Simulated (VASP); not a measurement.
Here is a VASP 6.6.1 calculation.

File POSCAR.step1:

```
MgSe
1.0
    0.0000000000      2.6507908459      2.6507908459
    2.6507908459      0.0000000000      2.6507908459
    2.6507908459      2.6507908459      0.0000000000
Se Mg
1 1
Direct
    0.5000000000      0.5000000000      0.5000000000
    0.0000000000      0.0000000000      0.0000000000
```

Contents of POSCAR.step2:

```
MgSe
1.0
    0.0000000000      2.6886644034      2.6886644034
    2.6886644034      0.0000000000      2.6886644034
    2.6886644034      2.6886644034      0.0000000000
Se Mg
1 1
Direct
    0.5000000000      0.5000000000      0.5000000000
    0.0000000000      0.0000000000      0.0000000000
```

The input POSCAR.step3:

```
MgSe
1.0
    0.0000000000      2.7255000000      2.7255000000
    2.7255000000      0.0000000000      2.7255000000
    2.7255000000      2.7255000000      0.0000000000
Se Mg
1 1
Direct
    0.5000000000      0.5000000000      0.5000000000
    0.0000000000      0.0000000000      0.0000000000
```

Contents of POSCAR.step4:

```
MgSe
1.0
    0.0000000000      2.7613659551      2.7613659551
    2.7613659551      0.0000000000      2.7613659551
    2.7613659551      2.7613659551      0.0000000000
Se Mg
1 1
Direct
    0.5000000000      0.5000000000      0.5000000000
    0.0000000000      0.0000000000      0.0000000000
```

Contents of POSCAR.step5:

```
MgSe
1.0
    0.0000000000      2.7963236656      2.7963236656
    2.7963236656      0.0000000000      2.7963236656
    2.7963236656      2.7963236656      0.0000000000
Se Mg
1 1
Direct
    0.5000000000      0.5000000000      0.5000000000
    0.0000000000      0.0000000000      0.0000000000
```

INCAR

```
GGA = PS
ISMEAR = 0
SIGMA = 0.03
LWAVE = F
LCHARG = F
ISIF = 2
NSW = 0
PREC = Accurate
LASPH = T
LREAL = F
ALGO = Normal
EDIFF = 1E-6
NELM = 120
GGA_COMPAT = F
ENCUT = 270
EFERMI = MIDGAP
```

KPOINTS

```
Automatic mesh
0
Gamma
  7 7 7
  0 0 0
```

Potentials or basis: VASP PAW PBE potentials, release 64 (Se, Mg).

Run with:

```sh
$ cat potpaw_PBE.64/Se/POTCAR potpaw_PBE.64/Mg/POTCAR > POTCAR
$ cp POSCAR.step1 POSCAR
$ mpirun -np 1 vasp_std > vasp.out
$ cp POSCAR.step2 POSCAR
$ mpirun -np 1 vasp_std > vasp.out
$ cp POSCAR.step3 POSCAR
$ mpirun -np 1 vasp_std > vasp.out
$ cp POSCAR.step4 POSCAR
$ mpirun -np 1 vasp_std > vasp.out
$ cp POSCAR.step5 POSCAR
$ mpirun -np 1 vasp_std > vasp.out
```

(1) Predict the pressure derivative of the bulk modulus.

(2) Predict the equilibrium volume.

(3) Predict the bulk modulus.

## Answers

(1) 4.2 (rough: it moves with the points fitted).

(2) 20.23 Å³/atom.

(3) 65 GPa.

Caveat: the PAW data sets were made with another functional, which shifts forces and pressure a little.

The PBEsol equation of state behind this (2 atoms in its input) needed 12 s of wall time on one MPI rank of Intel Xeon 6975P-C (Granite Rapids). The host was shared with other jobs.
